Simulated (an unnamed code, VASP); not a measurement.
**One calculation of Ga2Si3, two programs**

Contents of POSCAR:

```
Ga2Si3
1.0
    1.7146914531      0.9899775720      7.9484646719
   -1.7146914531      0.9899775720      7.9484646719
    0.0000000000     -1.9799551440      7.9484646719
Ga Si
2 3
Direct
    0.4000000000      0.4000000000      0.4000000000
    0.6000000000      0.6000000000      0.6000000000
    0.0000000000      0.0000000000      0.0000000000
    0.2095000000      0.2095000000      0.2095000000
    0.7905000000      0.7905000000      0.7905000000
```

INCAR.step1

```
SYSTEM = Ga2Si3
ALGO = Normal
EDIFF = 1E-4
ENCUT = 520
GGA = PE
ISMEAR = 0
LASPH = .TRUE.
LCHARG = .FALSE.
LREAL = .FALSE.
LWAVE = .TRUE.
NBANDS = 27
NELM = 80
PREC = Accurate
SIGMA = 0.1
```

The input INCAR.step2:

```
SYSTEM = Ga2Si3
ALGO = Normal
EDIFF = 1E-7
ENCUT = 520
ISIF = 2
ISMEAR = 0
ISTART = 1
LASPH = .TRUE.
LCHARG = .FALSE.
LMIXTAU = .TRUE.
LREAL = .FALSE.
LWAVE = .FALSE.
METAGGA = R2SCAN
NBANDS = 27
NELM = 80
PREC = Accurate
SIGMA = 0.1
```

The input KPOINTS:

```
k-points
0
G
  6 6 6
  0 0 0
```

Input for the unnamed code:

```yaml
crystal:
  lattice:
    - [1.7146914531, 0.989977572, 7.9484646719]
    - [-1.7146914531, 0.989977572, 7.9484646719]
    - [0.0, -1.979955144, 7.9484646719]
  atoms:
    - { symbol: Ga, position: [0.4, 0.4, 0.4] }
    - { symbol: Ga, position: [0.6, 0.6, 0.6] }
    - { symbol: Si, position: [0.0, 0.0, 0.0] }
    - { symbol: Si, position: [0.2095, 0.2095, 0.2095] }
    - { symbol: Si, position: [0.7905, 0.7905, 0.7905] }
basis:
  ecutwfc: 500
kpoints:
  mp_grid: { grid: [6, 6, 6] }
hamiltonian:
  xc: r2scan
scf:
  occupations: { method: gaussian, width: 0.1 }
  lower_state_search: "off"
output:
  forces: true
  stress: true
  eigenvalues: true
```

Alike in both runs: task single point; functional r2SCAN; k mesh 6 × 6 × 6; occupations gaussian, width 0.1 eV; no spin polarisation.

|  | VASP | unnamed code |
| --- | --- | --- |
| version | VASP 6.6.1 | unnamed code |
| potentials or method | VASP PAW PBE potentials, release 64 (Ga_d, Si) | scalar-relativistic, plane waves, PAW |
| plane-wave cutoff (eV) | 520 | 500 |
| valence electrons in the cell | 38 | 38 |

VASP gave:

* gap on the k mesh at the Fermi level (eV): none
* pressure (GPa): 8.9
* traceless stress, the component that is largest in VASP (GPa): -3.26
* rms of the force components (eV/Å): 0.957

Problem. What did the unnamed code give for the same quantities?

Solution. gap on the k mesh at the Fermi level (eV): none; pressure (GPa): 8.9; traceless stress, the component that is largest in VASP (GPa): -3.25; rms of the force components (eV/Å): 0.956.

VASP's potentials were made for PBE, not for r2SCAN. Atom by atom the forces differ by 0.001 eV/Å (rms over components). A gap of «none» marks a metal or a gap that the smearing closes.

Time and hardware:

|  | unnamed code | VASP |
| --- | --- | --- |
| wall time | 5.1 s | not given |
| run on | 1 thread | 1 core |
| processor | Intel Xeon 6975P-C (Granite Rapids) | AMD EPYC 9R45 (Zen 5) |
| launch command | `dft run input.yaml --threads 1 --pin off --max-ram 2560MiB --backend cpu --events-out ev --progress --plain --runs-dir out` | `mpirun -np 1 vasp_std > vasp.out` |

Each time is that of a single run on a host shared with other jobs, which can slow it. A time includes anything else that the run computed. The unnamed code was a development build.
